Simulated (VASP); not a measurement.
# MoS2 in VASP: notebook

MoS2 is run at these levels: PBEsol, r2SCAN, LDA; tasks: single point.

Everything below comes from runs of VASP 6.6.1. Logs are shortened: lines on timing, memory, paths and dates and some standing lists are left out, and cuts for length are marked.

## 1. The cell of the first run

The cell holds a slab with vacuum, 3 atoms: a = 3.141 Å, b = 3.141 Å, c = 30.051 Å, α = 90.00°, β = 90.00°, γ = 120.00°.

## 2. Single point, PBEsol

Input file INCAR:

```
SYSTEM = MoS2
ALGO = Normal
DIPOL = 0.5 0.5 0.437
EDIFF = 1E-6
ENCUT = 400
GGA = PS
GGA_COMPAT = .FALSE.
IDIPOL = 3
ISIF = 2
ISMEAR = 0
LASPH = .TRUE.
LCHARG = .FALSE.
LDIPOL = .TRUE.
LREAL = .FALSE.
LWAVE = .FALSE.
NBANDS = 20
NELM = 120
NELMDL = -8
PREC = Accurate
SIGMA = 0.02
```

Input file KPOINTS:

```
k-points
0
G
  12 12 1
  0 0 0
```

Input file POSCAR:

```
MoS2
1.0
    3.1406647918      0.0000000003      0.0000000000
   -1.5703323962      2.7198954944      0.0000000000
    0.0000000000      0.0000000000     30.0508232055
S Mo
2 1
Direct
    0.3333333333      0.6666666667      0.3849113206
    0.3333333333      0.6666666667      0.4886362368
    0.6666666667      0.3333333333      0.4367737787
```

Potentials or basis: VASP PAW PBE potentials, release 64 (S, Mo_sv).

Started as:

```console
cat potpaw_PBE.64/S/POTCAR potpaw_PBE.64/Mo_sv/POTCAR > POTCAR
mpirun -np 1 vasp_std > vasp.out
```

OUTCAR:

```text
SYSTEM = MoS2
   EDIFF = 1E-6
   ENCUT = 400
   GGA = PS
   ISIF = 2
   ISMEAR = 0
   LASPH = .TRUE.
   LREAL = .FALSE.
   NELM = 120
   NELMDL = -8
   PREC = Accurate

 ion  position               nearest neighbor table
   1  0.333  0.667  0.385-   3 2.39   3 2.39   3 2.39
   2  0.333  0.667  0.489-   3 2.39   3 2.39   3 2.39
   3  0.667  0.333  0.437-   2 2.39   1 2.39   2 2.39   1 2.39   2 2.39   1 2.39

  LATTYP: Found a hexagonal cell.
 ALAT       =     3.1406647918
 C/A-ratio  =     9.5683000886

  Lattice vectors:

 A1 = (   3.1406647918,   0.0000000003,   0.0000000000)
 A2 = (  -1.5703323962,   2.7198954944,   0.0000000000)
 A3 = (   0.0000000000,   0.0000000000,  30.0508232055)

Analysis of symmetry for initial positions (statically):
=====================================================================
 Subroutine PRICEL returns:
 Original cell was already a primitive cell.

 Routine SETGRP: Setting up the symmetry group for a
 hexagonal supercell.

 Subroutine GETGRP returns: Found 12 space group operations
 (whereof  6 operations were pure point group operations)
 out of a pool of 24 trial point group operations.

The static configuration has the point symmetry C_3v.
 The point group associated with its full space group is D_3h.

Analysis of symmetry for dynamics (positions and initial velocities):
=====================================================================
 Subroutine PRICEL returns:
 Original cell was already a primitive cell.

 Routine SETGRP: Setting up the symmetry group for a
 hexagonal supercell.

 Subroutine GETGRP returns: Found 12 space group operations
 (whereof  6 operations were pure point group operations)
 out of a pool of 24 trial point group operations.

The dynamic configuration has the point symmetry C_3v.
 The point group associated with its full space group is D_3h.

 Subroutine INISYM returns: Found 12 space group operations
 (whereof  6 operations are pure point group operations),
 and found     1 'primitive' translations

----------------------------------------------------------------------------------------

                                     Primitive cell

  volume of cell :     256.7025

  direct lattice vectors                    reciprocal lattice vectors
     3.140664792  0.000000000  0.000000000     0.318403926  0.183830592  0.000000000
[... 84 lines left out ...]
   EDIFFG = 0.1E-04   stopping-criterion for IOM
   NSW    =      0    number of steps for IOM
   IBRION =     -1    ionic relax: 0-MD 1-quasi-New 2-CG
   NFREE  =      0    steps in history (QN), initial steepest desc. (CG)
   ISIF   =      2    stress and relaxation
   ISYM   =      2    0-nonsym 1-usesym 2-fastsym
   POTIM  = 0.5000    time-step for ionic-motion
   TEBEG  =    0.0;   TEEND  =   0.0 temperature during run
   PSTRESS=    0.0 pullay stress
   NELECT =      26.0000    total number of electrons
   NUPDOWN=      -1.0000    fix difference up-down
   EMIN   =  10.00;   EMAX   =-10.00  energy-range for DOS
   EFERMI =   0.00;   METHOD = LEGACY
   ISMEAR =     0;   SIGMA  =   0.02  broadening in eV -4-tet -1-fermi 0-gaus
   EFERMI_NEDOS =   21; number of points for ismear=-14 and -15
   IALGO  =     38    algorithm
   IMIX   =      4    mixing-type and parameters
     AMIX     =   0.40;   BMIX     =  1.00
     AMIX_MAG =   1.60;   BMIX_MAG =  1.00
  volume/ion in A,a.u.               =      85.57       577.44
  Fermi-wavevector in a.u.,A,eV,Ry     =   0.763114  1.442076  7.923250  0.582342
  Thomas-Fermi vector in A             =   1.862724
   LORBIT       =      0    0 simple, 1 ext, 2 COOP (PROOUT), +10 PAW based schemes
   GGA     = PS    functional components
   LHFCALC =     F    Hartree Fock is set to
   AEXX    =    0.0000 exact exchange contribution
   IVDW    =     0    specifies the selected vdW correction
   LEPSILON=     F    determine dielectric tensor
   LRPA    =     F    only Hartree local field effects (RPA)
 non-spin polarized calculation
 Gauss-broadening in eV      SIGMA  =   0.02
  energy-cutoff  :      400.00
  volume of cell :      256.70
 maximum number of plane-waves:      4690
   NGX = 11   NGY = 11   NGZ = 99

 dipolmoment           0.000000      0.000000     -0.000003 electrons x Angstroem

 number of electron      26.0000005 magnetization

 dipolmoment           0.000000      0.000000      0.000000 electrons x Angstroem

 Free energy of the ion-electron system (eV)
  ---------------------------------------------------
  ext. energy  EPLUGINS =         0.00000000
  ---------------------------------------------------
  free energy    TOTEN  =       -23.42294046 eV

  energy without entropy =      -23.42294046  energy(sigma->0) =      -23.42294046

 E-fermi :  -3.1958     XC(G=0):  -2.6008

 val. band max:       -3.2943816429   @ k =   0.3333   0.3333   0.0000
 cond. band min:      -1.4831598056   @ k =   0.3333   0.3333   0.0000
 fundamental gap:      1.8112218373
 Fermi energy:        -3.1958323329

 k-point     1 :       0.0000    0.0000    0.0000
  band No.  band energies     occupation
      1     -63.9882      2.00000
      2     -38.2035      2.00000
      3     -37.9392      2.00000
      4     -37.9392      2.00000
      5     -17.5153      2.00000
      6     -16.1548      2.00000
[... 426 lines left out ...]
     19       4.3395      0.00000
     20       6.3801      0.00000

------------------------ aborting loop because EDIFF is reached ----------------------------------------

 vacuum level on the upper side and lower side of the slab       (xc-potential included)        -0.008        -0.008

  FORCE on cell =-STRESS in cart. coord.  units (eV):
  Direction    XX          YY          ZZ          XY          YZ          ZX
  --------------------------------------------------------------------------------------
  -------------------------------------------------------------------------------------
  Total       -0.0916757     -0.0916757     -0.1115716      0.0000000     -0.0000000      0.0000000
  in kB       -0.5721824     -0.5721824     -0.6963606      0.0000000     -0.0000000      0.0000000
  external PRESSURE =      -0.6135751 kB  Pullay stress =       0.0000000 kB

 VOLUME and BASIS-vectors are now :
 -----------------------------------------------------------------------------
  energy-cutoff  :      400.00
  volume of cell :      256.70
      direct lattice vectors                 reciprocal lattice vectors
     3.140664792  0.000000000  0.000000000     0.318403926  0.183830592  0.000000000
    -1.570332396  2.719895494  0.000000000    -0.000000000  0.367661185  0.000000000
     0.000000000  0.000000000 30.050823205     0.000000000  0.000000000  0.033276959

 POSITION                                       TOTAL-FORCE (eV/Angst)
 -----------------------------------------------------------------------------------
     -0.00000      1.81326     11.56690         0.000000     -0.000000     -0.000641
     -0.00000      1.81326     14.68392         0.000000     -0.000000      0.000641
      1.57033      0.90663     13.12541        -0.000000      0.000000      0.000000
 -----------------------------------------------------------------------------------
    total drift:                               -0.000001      0.000000      0.000012

  FREE ENERGIE OF THE ION-ELECTRON SYSTEM (eV)
  ---------------------------------------------------
  free  energy   TOTEN  =       -23.4229404554 eV

  energy  without entropy=      -23.4229404554  energy(sigma->0) =      -23.42294046

 vacuum level on the upper side and lower side of the slab         2.636         2.637
```

Run time: 2.5 min. Hardware: 1 thread of Intel Xeon 8481C, shared host; peak memory 0.28 GiB.

Results:

- Free energy: -23.4229 eV
- Band gap on the k mesh: 1.81 eV

Caveat: the PAW data sets were made with another functional, which shifts forces and pressure a little.

## 3. Single point, r2SCAN

This run uses another cell than the first one.

Input file POSCAR:

```
MoS2
1.0
    3.1836808879      0.0000000003      0.0000000000
   -1.5918404442      2.7571485263      0.0000000000
    0.0000000000      0.0000000000     30.0508232055
S Mo
2 1
Direct
    0.3333333333      0.6666666667      0.3851110008
    0.3333333333      0.6666666667      0.4884365566
    0.6666666667      0.3333333333      0.4367737787
```

Input file INCAR.step1:

```
PREC = Accurate
ENCUT = 440
ISMEAR = 0
SIGMA = 0.02
LREAL = False
LASPH = True
NELM = 120
LDIPOL = True
IDIPOL = 3
DIPOL = 0.5 0.5 0.437
NBANDS = 20
GGA = PE
ALGO = Normal
EDIFF = 1E-5
LWAVE = True
LCHARG = False
GGA_COMPAT = False
NELMDL = -8
```

Input file INCAR.step2:

```
PREC = Accurate
ENCUT = 440
EDIFF = 1E-6
ISMEAR = 0
SIGMA = 0.02
LREAL = False
LASPH = True
NELM = 120
ALGO = Normal
ISIF = 2
LWAVE = False
LCHARG = True
LDIPOL = True
IDIPOL = 3
DIPOL = 0.5 0.5 0.437
METAGGA = R2SCAN
LMIXTAU = True
LELF = True
LVHAR = True
LVACPOTAV = True
NBANDS = 20
ISTART = 1
GGA_COMPAT = False
```

Input file KPOINTS:

```
regular mesh
0
Gamma
  12 12 1
```

Potentials or basis: VASP PAW PBE potentials, release 64 (S, Mo_sv).

Started as:

```console
cat potpaw_PBE.64/S/POTCAR potpaw_PBE.64/Mo_sv/POTCAR > POTCAR
cp INCAR.step1 INCAR
mpirun -np 1 vasp_std > vasp.out
cp INCAR.step2 INCAR
mpirun -np 1 vasp_std > vasp.out
```

OUTCAR:

```text
PREC = Accurate
   ENCUT = 440
   EDIFF = 1E-6
   ISMEAR = 0
   LREAL = False
   LASPH = True
   NELM = 120
   ISIF = 2
   METAGGA = R2SCAN
   ISTART = 1

 ion  position               nearest neighbor table
   1  0.333  0.667  0.385-   3 2.41   3 2.41   3 2.41
   2  0.333  0.667  0.488-   3 2.41   3 2.41   3 2.41
   3  0.667  0.333  0.437-   1 2.41   2 2.41   1 2.41   2 2.41   1 2.41   2 2.41

  LATTYP: Found a hexagonal cell.
 ALAT       =     3.1836808879
 C/A-ratio  =     9.4390186277

  Lattice vectors:

 A1 = (   3.1836808879,   0.0000000003,   0.0000000000)
 A2 = (  -1.5918404442,   2.7571485263,   0.0000000000)
 A3 = (   0.0000000000,   0.0000000000,  30.0508232055)

Analysis of symmetry for initial positions (statically):
=====================================================================
 Subroutine PRICEL returns:
 Original cell was already a primitive cell.

 Routine SETGRP: Setting up the symmetry group for a
 hexagonal supercell.

 Subroutine GETGRP returns: Found 12 space group operations
 (whereof  6 operations were pure point group operations)
[... 168 lines left out ...]

 val. band max:       -3.4795229046   @ k =   0.0000   0.0000   0.0000
 cond. band min:      -1.7881063567   @ k =   0.3333   0.3333   0.0000
 fundamental gap:      1.6914165479
 Fermi energy:        -3.3981369959

 k-point     1 :       0.0000    0.0000    0.0000
  band No.  band energies     occupation
      1     -66.3411      2.00000
      2     -39.7538      2.00000
      3     -39.5454      2.00000
      4     -39.5454      2.00000
      5     -18.3165      2.00000
      6     -16.9143      2.00000
[... 426 lines left out ...]
     19       4.6411      0.00000
     20       6.7492      0.00000

------------------------ aborting loop because EDIFF is reached ----------------------------------------

 vacuum level on the upper side and lower side of the slab       (xc-potential included)        -0.040        -0.039

  FORCE on cell =-STRESS in cart. coord.  units (eV):
  Direction    XX          YY          ZZ          XY          YZ          ZX
  --------------------------------------------------------------------------------------
  -------------------------------------------------------------------------------------
  Total       -0.0188053     -0.0188053     -0.0495599     -0.0000000      0.0000000     -0.0000000
  in kB       -0.1142205     -0.1142205     -0.3010195     -0.0000000      0.0000000     -0.0000000
  external PRESSURE =      -0.1764869 kB  Pullay stress =       0.0000000 kB

 VOLUME and BASIS-vectors are now :
 -----------------------------------------------------------------------------
  energy-cutoff  :      440.00
  volume of cell :      263.78
      direct lattice vectors                 reciprocal lattice vectors
     3.183680888  0.000000000  0.000000000     0.314101832  0.181346777  0.000000000
    -1.591840444  2.757148526  0.000000000    -0.000000000  0.362693555  0.000000000
     0.000000000  0.000000000 30.050823205     0.000000000  0.000000000  0.033276959

 POSITION                                       TOTAL-FORCE (eV/Angst)
 -----------------------------------------------------------------------------------
     -0.00000      1.83810     11.57290        -0.000000     -0.000000     -0.001215
     -0.00000      1.83810     14.67792         0.000000     -0.000000      0.001215
      1.59184      0.91905     13.12541         0.000000      0.000000     -0.000000
 -----------------------------------------------------------------------------------
    total drift:                               -0.000000     -0.000000      0.000082

  FREE ENERGIE OF THE ION-ELECTRON SYSTEM (eV)
  ---------------------------------------------------
  free  energy   TOTEN  =       -45.0002334418 eV

  energy  without entropy=      -45.0002334418  energy(sigma->0) =      -45.00023344

 vacuum level on the upper side and lower side of the slab         2.607         2.607
```

OSZICAR.step1:

```text
N       E                     dE             d eps       ncg     rms          rms(c)
DAV:   1     0.140617156533E+03    0.14062E+03   -0.12122E+04  1056   0.862E+02
DAV:   2    -0.106687222911E+02   -0.15129E+03   -0.14616E+03  1048   0.199E+02
DAV:   3    -0.232128558252E+02   -0.12544E+02   -0.12479E+02  1048   0.528E+01
[... 15 lines left out ...]
DAV:  19    -0.218493939879E+02   -0.95305E-04   -0.66340E-06   764   0.116E-02    0.400E-03
DAV:  20    -0.218494248880E+02   -0.30900E-04   -0.11187E-06   588   0.588E-03    0.139E-03
DAV:  21    -0.218494465226E+02   -0.21635E-04   -0.15272E-06   676   0.305E-03    0.147E-03
DAV:  22    -0.218494595591E+02   -0.13037E-04   -0.40087E-07   612   0.195E-03    0.808E-04
DAV:  23    -0.218494651603E+02   -0.56012E-05   -0.15210E-07   532   0.105E-03
   1 F= -.21849465E+02 E0= -.21849465E+02  d E =-.740860E-78
```

Run time: 6.5 min. Hardware: 1 thread of Intel Xeon 8481C, shared host; peak memory 0.42 GiB.

Results:

```
Free energy                            : -45.0002 eV
Band gap on the k mesh                 : 1.69 eV (least direct gap 1.77 eV)
Ionisation potential of the upper face : 6.09 eV
```

Levels at points of the mesh, in eV from the valence-band top:
| k point | band 10 | band 11 | band 12 | band 13 | band 14 | band 15 | band 16 | band 17 |
| --- | --- | --- | --- | --- | --- | --- | --- | --- |
| (0.00, 0.00, 0.00) | -1.91 | -1.71 | -1.71 | 0.00 | 2.89 | 2.89 | 3.15 | 3.15 |
| (0.50, 0.00, 0.00) | -3.43 | -2.04 | -1.17 | -0.70 | 2.32 | 2.86 | 4.16 | 4.53 |

Caveat: the PAW data sets were made with another functional, which shifts forces and pressure a little.

## 4. Single point, LDA

This run uses another cell than the first one.

Input file INCAR:

```
SYSTEM = MoS2
ALGO = Normal ; DIPOL = 0.5 0.5 0.500
EDIFF = 1E-6 ; ENCUT = 400
GGA = CA ; GGA_COMPAT = .FALSE.
IDIPOL = 3 ; ISIF = 2
ISMEAR = 0 ; LASPH = .TRUE.
LCHARG = .FALSE. ; LDIPOL = .TRUE.
LREAL = .FALSE. ; LWAVE = .FALSE.
NBANDS = 20 ; NELM = 120
NELMDL = -8 ; PREC = Accurate
SIGMA = 0.02
```

Input file KPOINTS:

```
k-points
0
G
  12 12 1
  0 0 0
```

Input file POSCAR:

```
MoS2
1.0
    3.1200806070      0.0000000000      0.0000000000
   -1.5600403040      2.7020690670      0.0000000000
    0.0000000000      0.0000000000     26.2112095270
S Mo
2 1
Direct
    0.3333333333      0.6666666667      0.4407580799
    0.3333333333      0.6666666667      0.5592419201
    0.6666666667      0.3333333333      0.5000000000
```

Potentials or basis: VASP PAW LDA potentials, release 64 (S, Mo_sv).

Started as:

```console
cat potpaw_LDA.64/S/POTCAR potpaw_LDA.64/Mo_sv/POTCAR > POTCAR
mpirun -np 1 vasp_std > vasp.out
```

Run time: 63 s. Hardware: 1 thread of Intel Xeon 8481C, shared host; peak memory 0.23 GiB.

Results (log left out):

```
Free energy            : -24.3652 eV
Largest force          : 0.017 eV/Å
Band gap on the k mesh : 1.87 eV
```

Forces in eV/Å, atoms in the order of the input:
```
S    0.000  0.000 -0.017
S    0.000  0.000  0.017
Mo   0.000  0.000  0.000
```

Levels at points of the mesh, in eV from the valence-band top:
| k point | band 9 | band 10 | band 11 | band 12 | band 13 | band 14 | band 15 | band 16 | band 17 | band 18 |
| --- | --- | --- | --- | --- | --- | --- | --- | --- | --- | --- |
| (0.00, 0.00, 0.00) | -2.63 | -1.89 | -1.45 | -1.45 | -0.11 | 2.96 | 2.96 | 3.25 | 3.25 | 5.62 |
| (0.50, 0.00, 0.00) | -4.20 | -3.23 | -1.92 | -0.83 | -0.63 | 2.48 | 2.98 | 3.99 | 4.58 | 6.23 |

## 5. The runs side by side

```tsv
level	potentials or basis	cell	cutoff (eV)	gap on the mesh (eV)
PBEsol	VASP PAW PBE potentials, release 64 (S, Mo_sv)	a = 3.141, b = 3.141, c = 30.051 Å, angles 90.0, 90.0, 120.0°, 3 atoms, atomic positions A	400	1.81
r2SCAN	VASP PAW PBE potentials, release 64 (S, Mo_sv)	a = 3.184, b = 3.184, c = 30.051 Å, angles 90.0, 90.0, 120.0°, 3 atoms, atomic positions B	440	1.69
LDA	VASP PAW LDA potentials, release 64 (S, Mo_sv)	a = 3.120, b = 3.120, c = 26.211 Å, angles 90.0, 90.0, 120.0°, 3 atoms, atomic positions C	400	1.87
```

Alike in all rows: task single point; no spin polarisation; k mesh 12 × 12 × 1; smearing gaussian 0.02 eV.

Caveats: the PAW data sets were made with another functional, which shifts forces and pressure a little (at least some runs).

Total energies depend on the potentials used, so only differences within one code and one set of settings carry meaning.
